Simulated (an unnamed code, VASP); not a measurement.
Ge in VASP and in the unnamed code

```xyz
4
Lattice="4.3431 0.0000 0.0000 0.0000 4.3431 0.0000 0.0000 0.0000 4.3431" Properties=species:S:1:pos:R:3 pbc="T T T"
Ge    0.2407    0.2407    0.2407
Ge    1.9308    4.1024    2.4123
Ge    2.4123    1.9308    4.1024
Ge    4.1024    2.4123    1.9308
```

Alike in both runs: functional PBE; k mesh 12 × 12 × 12; occupations gaussian, width 0.1 eV; no spin polarisation.

The unnamed code relaxed the structure, and its values are those at the end. VASP's run is a single point on that final structure, the one shown.

|  | VASP | unnamed code |
| --- | --- | --- |
| version | VASP 6.6.1 | unnamed code |
| potentials or method | VASP PAW PBE potentials, release 64 (Ge_d) | scalar-relativistic, plane waves, PAW |
| plane-wave cutoff (eV) | 520 | 420 |
| valence electrons in the cell | 56 | 56 |

The unnamed code gave:

```
gap on the k mesh at the Fermi level (eV) : none
pressure (GPa)                            : 0.0
```

Task: Which values does VASP return?

Result: gap on the k mesh at the Fermi level (eV): none; pressure (GPa): -0.1.

A gap of «none» marks a metal or a gap that the smearing closes.
